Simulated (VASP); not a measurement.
# Pr2SbSe2 (Fmmm) in VASP: single point with PBE

Aim: the single point of Pr2SbSe2 with PBE.

All numbers are computed with VASP 6.6.1; they aren't measurements. Logs are shortened: lines on timing, memory, paths and dates and some standing lists are left out, and cuts for length are marked.

## 1. The cell of the first run

The structure is orthorhombic, space group Fmmm (No. 69). Conventional cell: a = 6.924 Å, b = 6.941 Å, c = 12.839 Å, α = 90.00°, β = 90.00°, γ = 90.00°. Pr (site symmetry 222) has 4 Se at 3.04 Å and 4 Pr at 3.46 to 3.47 Å and 4 Sb at 4.04 Å within 4.1 Å. Sb (site symmetry mmm) has 10 Se at 3.74 to 5.00 Å and 8 Pr at 4.04 Å and 4 Sb at 4.90 Å within 5.1 Å. Within 3.8 Å of Se (site symmetry mm2) lie 1 Se at 2.84 Å and 4 Pr at 3.04 Å and 4 Sb at 3.74 to 3.75 Å.

The cell was generated, and may not be a known phase.

## 2. Single point, PBE

The input, INCAR:

```
SYSTEM = Pr2SbSe2
PREC = Accurate ; ENCUT = 520
EDIFF = 1E-7 ; ISMEAR = 0
SIGMA = 0.1 ; LREAL = .FALSE.
LASPH = .TRUE. ; NELM = 60
ALGO = Normal ; ISIF = 2
LWAVE = .FALSE. ; LCHARG = .TRUE.
GGA = PE ; LELF = .TRUE.
LVHAR = .TRUE. ; NBANDS = 30
```

The input, KPOINTS:

```
regular mesh
0
G
  4 4 4
  0 0 0
```

The input, POSCAR:

```
Pr2SbSe2
1.0
    0.0000000000      3.4705086700      6.4194472000
    3.4617752500      0.0000000000      6.4194472000
    3.4617752500      3.4705086700      0.0000000000
Pr Sb Se
2 1 2
Direct
    0.2500000000      0.2500000000      0.2500000000
    0.7500000000      0.7500000000      0.7500000000
    0.0000000000      0.0000000000      0.0000000000
    0.6105442600      0.6105442600      0.3894557400
    0.3894557400      0.3894557400      0.6105442600
```

Potentials or basis: VASP PAW PBE potentials, release 64 (Pr, Sb, Se).

On the command line:

```bash
$ cat potpaw_PBE.64/Pr/POTCAR potpaw_PBE.64/Sb/POTCAR potpaw_PBE.64/Se/POTCAR > POTCAR
$ mpirun -np 1 vasp_std > vasp.out
```

OUTCAR:

```text
SYSTEM = Pr2SbSe2
   PREC = Accurate
   ENCUT = 520
   EDIFF = 1E-7
   ISMEAR = 0
   LREAL = .FALSE.
   LASPH = .TRUE.
   NELM = 60
   ISIF = 2
   GGA = PE

 ion  position               nearest neighbor table
   1  0.250  0.250  0.250-   5 3.04   5 3.04   4 3.04   4 3.04   2 3.46   2 3.46   2 3.47   2 3.47

   2  0.750  0.750  0.750-   4 3.04   5 3.04   5 3.04   4 3.04   1 3.46   1 3.46   1 3.47   1 3.47

   3  0.000  0.000  0.000-
   4  0.611  0.611  0.389-   2 3.04   1 3.04   2 3.04   1 3.04
   5  0.389  0.389  0.611-   1 3.04   1 3.04   2 3.04   2 3.04

  LATTYP: Found a face centered orthorhombic cell.
 ALAT       =     6.9235505000
 B/A-ratio  =     1.0025228154
 C/A-ratio  =     1.8543801190

  Lattice vectors:

 A1 = (   0.0000000000,   3.4705086700,   6.4194472000)
 A2 = (   3.4617752500,   0.0000000000,   6.4194472000)
 A3 = (   3.4617752500,   3.4705086700,   0.0000000000)

Analysis of symmetry for initial positions (statically):
=====================================================================
 Subroutine PRICEL returns:
 Original cell was already a primitive cell.

 Routine SETGRP: Setting up the symmetry group for a
 face centered orthorhombic supercell.

 Subroutine GETGRP returns: Found  8 space group operations
 (whereof  8 operations were pure point group operations)
 out of a pool of  8 trial point group operations.

The static configuration has the point symmetry D_2h.

Analysis of symmetry for dynamics (positions and initial velocities):
=====================================================================
 Subroutine PRICEL returns:
 Original cell was already a primitive cell.

 Routine SETGRP: Setting up the symmetry group for a
 face centered orthorhombic supercell.

 Subroutine GETGRP returns: Found  8 space group operations
 (whereof  8 operations were pure point group operations)
 out of a pool of  8 trial point group operations.

The dynamic configuration has the point symmetry D_2h.

 Subroutine INISYM returns: Found  8 space group operations
 (whereof  8 operations are pure point group operations),
 and found     1 'primitive' translations

----------------------------------------------------------------------------------------

                                     Primitive cell

  volume of cell :     154.2480

  direct lattice vectors                    reciprocal lattice vectors
     0.000000000  3.470508670  6.419447200    -0.144434564  0.144071100  0.077888327
     3.461775250  0.000000000  6.419447200     0.144434564 -0.144071100  0.077888327
     3.461775250  3.470508670  0.000000000     0.144434564  0.144071100 -0.077888327

  length of vectors
     7.297515521  7.293366180  4.901868859     0.218367618  0.218367618  0.218367618

  position of ions in fractional coordinates (direct lattice)
     0.250000000  0.250000000  0.250000000
     0.750000000  0.750000000  0.750000000
     0.000000000  0.000000000  0.000000000
     0.610544260  0.610544260  0.389455740
     0.389455740  0.389455740  0.610544260

  ion indices of the primitive-cell ions
   primitive index   ion index
                 1           1
                 2           2
                 3           3
                 4           4
                 5           5

----------------------------------------------------------------------------------------

 KPOINTS: regular mesh

Automatic generation of k-mesh.
 Grid dimensions read from file:
 generate k-points for:    4    4    4

 Generating k-lattice:

  Cartesian coordinates                     Fractional coordinates (reciprocal lattice)
    -0.036108641  0.036017775  0.019472082     0.250000000  0.000000000  0.000000000
     0.036108641 -0.036017775  0.019472082    -0.000000000  0.250000000 -0.000000000
     0.036108641  0.036017775 -0.019472082     0.000000000  0.000000000  0.250000000

  Length of vectors
     0.054591904  0.054591904  0.054591904

  Shift w.r.t. Gamma in fractional coordinates (k-lattice)
     0.000000000  0.000000000  0.000000000

 Subroutine IBZKPT returns following result:
 ===========================================

 Found     18 irreducible k-points:

 Following reciprocal coordinates:
            Coordinates               Weight
  0.000000  0.000000  0.000000      1.000000
  0.250000  0.000000 -0.000000      8.000000
  0.500000  0.000000 -0.000000      4.000000
  0.250000  0.250000  0.000000      2.000000
  0.500000  0.250000 -0.000000      8.000000
 -0.250000  0.250000  0.000000      4.000000
[... 10 lines left out ...]
 -0.250000  0.250000  0.500000      2.000000
  0.000000  0.500000  0.500000      1.000000
   k-points           NKPTS =     18   k-points in BZ     NKDIM =     18   number of bands    NBANDS=     30
   number of dos      NEDOS =    301   number of ions     NIONS =      5
   total plane-waves  NPLWV = 104976
   dimension x,y,z NGX =    54 NGY =   54 NGZ =   36
   dimension x,y,z NGXF=   108 NGYF=  108 NGZF=   72
   ions per type =               2   1   2
   NGX,Y,Z   is equivalent  to a cutoff of  12.30, 12.31, 12.21 a.u.
   NGXF,Y,Z  is equivalent  to a cutoff of  24.60, 24.62, 24.42 a.u.
 SYSTEM =  Pr2SbSe2
   PREC   = accura    normal or accurate (medium, high low for compatibility)
   ISTART =      0    job   : 0-new  1-cont  2-samecut
   ICHARG =      2    charge: 1-file 2-atom 10-const
   ISPIN  =      1    spin polarized calculation?
   LNONCOLLINEAR =      F non collinear calculations
   LSORBIT =      F    spin-orbit coupling
   LASPH  =      T    aspherical Exc in radial PAW
   ENCUT  =  520.0 eV  38.22 Ry    6.18 a.u.  13.57 13.56  9.11*2*pi/ulx,y,z
   NELM   =     60;   NELMIN=  2; NELMDL= -5     # of ELM steps
   EDIFF  = 0.1E-06   stopping-criterion for ELM
   LREAL  =      F    real-space projection
   EDIFFG = 0.1E-05   stopping-criterion for IOM
   NSW    =      0    number of steps for IOM
   IBRION =     -1    ionic relax: 0-MD 1-quasi-New 2-CG
   NFREE  =      0    steps in history (QN), initial steepest desc. (CG)
   ISIF   =      2    stress and relaxation
   ISYM   =      2    0-nonsym 1-usesym 2-fastsym
   POTIM  = 0.5000    time-step for ionic-motion
   TEBEG  =    0.0;   TEEND  =   0.0 temperature during run
   PSTRESS=    0.0 pullay stress
   NELECT =      43.0000    total number of electrons
   NUPDOWN=      -1.0000    fix difference up-down
   EMIN   =  10.00;   EMAX   =-10.00  energy-range for DOS
   EFERMI =   0.00;   METHOD = LEGACY
   ISMEAR =     0;   SIGMA  =   0.10  broadening in eV -4-tet -1-fermi 0-gaus
   EFERMI_NEDOS =   21; number of points for ismear=-14 and -15
   IALGO  =     38    algorithm
   IMIX   =      4    mixing-type and parameters
     AMIX     =   0.40;   BMIX     =  1.00
     AMIX_MAG =   1.60;   BMIX_MAG =  1.00
  volume/ion in A,a.u.               =      30.85       208.18
  Fermi-wavevector in a.u.,A,eV,Ry     =   1.069443  2.020955 15.561106  1.143709
  Thomas-Fermi vector in A             =   2.205123
   LORBIT       =      0    0 simple, 1 ext, 2 COOP (PROOUT), +10 PAW based schemes
   GGA     = PE    functional components
   LHFCALC =     F    Hartree Fock is set to
   AEXX    =    0.0000 exact exchange contribution
   IVDW    =     0    specifies the selected vdW correction
   LEPSILON=     F    determine dielectric tensor
   LRPA    =     F    only Hartree local field effects (RPA)
 non-spin polarized calculation
 Gauss-broadening in eV      SIGMA  =   0.10
  energy-cutoff  :      520.00
  volume of cell :      154.25
 maximum number of plane-waves:      4184
   NGX = 27   NGY = 27   NGZ = 19

 number of electron      43.0000001 magnetization

 Free energy of the ion-electron system (eV)
  ---------------------------------------------------
  ext. energy  EPLUGINS =         0.00000000
  ---------------------------------------------------
  free energy    TOTEN  =       -24.55200657 eV

  energy without entropy =      -24.35682749  energy(sigma->0) =      -24.45441703

 E-fermi :   5.0281     XC(G=0):  -9.4897

 val. band max:        5.0185062371   @ k =   0.5000   0.2500  -0.0000
 cond. band min:       5.0368746330   @ k =  -0.2500   0.2500   0.5000
 fundamental gap:      0.0183683959
 Fermi energy:         5.0281483277

 k-point     1 :       0.0000    0.0000    0.0000
  band No.  band energies     occupation
      1     -31.0230      2.00000
      2     -30.8194      2.00000
      3     -13.4972      2.00000
      4     -13.4844      2.00000
      5     -13.2517      2.00000
      6     -12.8524      2.00000
[... 22 lines left out ...]
     29       5.2338      0.00364
     30       5.2643      0.00084

 k-point     2 :       0.2500    0.0000   -0.0000
  band No.  band energies     occupation
      1     -30.9930      2.00000
      2     -30.8490      2.00000
      3     -13.4228      2.00000
      4     -13.3671      2.00000
      5     -13.1734      2.00000
      6     -12.9037      2.00000
[... 22 lines left out ...]
     29       5.2480      0.00187
     30       5.3396      0.00001

 k-point     3 :       0.5000    0.0000   -0.0000
  band No.  band energies     occupation
      1     -30.9208      2.00000
      2     -30.9208      2.00000
      3     -13.1769      2.00000
      4     -13.1703      2.00000
      5     -13.0551      2.00000
      6     -13.0551      2.00000
[... 22 lines left out ...]
     29       5.2542      0.00139
     30       5.3030      0.00010

 k-point     4 :       0.2500    0.2500    0.0000
  band No.  band energies     occupation
      1     -31.0230      2.00000
      2     -30.8193      2.00000
      3     -13.4975      2.00000
      4     -13.4846      2.00000
      5     -13.2601      2.00000
      6     -12.8519      2.00000
[... 22 lines left out ...]
     29       5.2632      0.00089
     30       5.2664      0.00076

 k-point     5 :       0.5000    0.2500   -0.0000
  band No.  band energies     occupation
      1     -30.9930      2.00000
      2     -30.8490      2.00000
      3     -13.4256      2.00000
      4     -13.3674      2.00000
      5     -13.1812      2.00000
      6     -12.9023      2.00000
[... 22 lines left out ...]
     29       5.2928      0.00018
     30       5.2950      0.00016
[... 328 lines left out ...]
     29       5.2667      0.00074
     30       5.3327      0.00002

 k-point    16 :       0.5000    0.0000    0.5000
  band No.  band energies     occupation
      1     -30.9201      2.00000
      2     -30.9173      2.00000
      3     -13.7576      2.00000
      4     -13.7546      2.00000
      5     -13.0037      2.00000
      6     -13.0030      2.00000
[... 22 lines left out ...]
     29       5.3246      0.00003
     30       5.3285      0.00002

 k-point    17 :      -0.2500    0.2500    0.5000
  band No.  band energies     occupation
      1     -30.9201      2.00000
      2     -30.9173      2.00000
      3     -13.7610      2.00000
      4     -13.7512      2.00000
      5     -13.0049      2.00000
      6     -13.0018      2.00000
[... 22 lines left out ...]
     29       5.3098      0.00007
     30       5.3217      0.00003

 k-point    18 :       0.0000    0.5000    0.5000
  band No.  band energies     occupation
      1     -30.9201      2.00000
      2     -30.9173      2.00000
      3     -13.7632      2.00000
      4     -13.7489      2.00000
      5     -13.0060      2.00000
      6     -13.0006      2.00000
[... 22 lines left out ...]
     29       5.3206      0.00004
     30       5.3331      0.00002

------------------------ aborting loop because EDIFF is reached ----------------------------------------

  FORCE on cell =-STRESS in cart. coord.  units (eV):
  Direction    XX          YY          ZZ          XY          YZ          ZX
  --------------------------------------------------------------------------------------
  -------------------------------------------------------------------------------------
  Total       -1.6286835     -1.6565943     -9.5760889      0.0000000      0.0000000      0.0000000
  in kB      -16.9171672    -17.2070778    -99.4670239      0.0000000      0.0000000      0.0000000
  external PRESSURE =     -44.5304230 kB  Pullay stress =       0.0000000 kB

 VOLUME and BASIS-vectors are now :
 -----------------------------------------------------------------------------
  energy-cutoff  :      520.00
  volume of cell :      154.25
      direct lattice vectors                 reciprocal lattice vectors
     0.000000000  3.470508670  6.419447200    -0.144434564  0.144071100  0.077888327
     3.461775250  0.000000000  6.419447200     0.144434564 -0.144071100  0.077888327
     3.461775250  3.470508670  0.000000000     0.144434564  0.144071100 -0.077888327

 POSITION                                       TOTAL-FORCE (eV/Angst)
 -----------------------------------------------------------------------------------
      1.73089      1.73525      3.20972         0.000000     -0.000000      0.000000
      5.19266      5.20576      9.62917         0.000000     -0.000000      0.000000
      0.00000      0.00000      0.00000        -0.000000      0.000000     -0.000000
      3.46178      3.47051      7.83871        -0.000000      0.000000      1.924070
      3.46178      3.47051      5.00018        -0.000000      0.000000     -1.924070
 -----------------------------------------------------------------------------------
    total drift:                                0.000000      0.000000      0.000000

  FREE ENERGIE OF THE ION-ELECTRON SYSTEM (eV)
  ---------------------------------------------------
  free  energy   TOTEN  =       -24.5520065720 eV

  energy  without entropy=      -24.3568274945  energy(sigma->0) =      -24.45441703
```

It took 10 min on 1 thread of Oxide Virtual Turin-like, shared host; peak memory 0.35 GiB.

What came out:

* Free energy: -24.5520 eV
* Pressure: -4.5 GPa
* Largest force: 1.924 eV/Å
* Band gap on the k mesh: zero (an odd number of electrons rules out a gap without spin polarisation)

Forces on the atoms (eV/Å):
```
Pr   0.000  0.000  0.000
Pr   0.000  0.000  0.000
Sb   0.000  0.000  0.000
Se   0.000  0.000  1.924
Se   0.000  0.000 -1.924
```

Levels at points of the mesh, in eV from the Fermi level:
| k point | band 19 | band 20 | band 21 | band 22 | band 23 | band 24 |
| --- | --- | --- | --- | --- | --- | --- |
| (0.00, 0.00, 0.00) | -0.42 | -0.17 | -0.02 | 0.10 | 0.10 | 0.12 |
| (0.50, 0.00, 0.00) | -0.73 | -0.40 | 0.01 | 0.04 | 0.04 | 0.06 |
| (0.50, 0.50, 0.00) | -0.55 | -0.15 | -0.03 | 0.10 | 0.10 | 0.16 |
| (0.50, 0.00, 0.50) | -0.44 | -0.14 | -0.05 | 0.07 | 0.08 | 0.10 |
| (0.00, 0.50, 0.50) | -0.43 | -0.15 | -0.05 | 0.07 | 0.08 | 0.10 |

Caveat: the stress differs along the axes, from -10 to -2 GPa; spin-orbit coupling is left out, which moves the levels of the heavy elements; an odd number of electrons without spin polarisation forces a metal; a magnetic or distorted state may lie lower; the run has no spin polarisation; semilocal functionals describe open f shells poorly, which spoils levels, moments and volumes. Spin polarisation is off, so any magnetic state and its effect on volume and gap are missing.
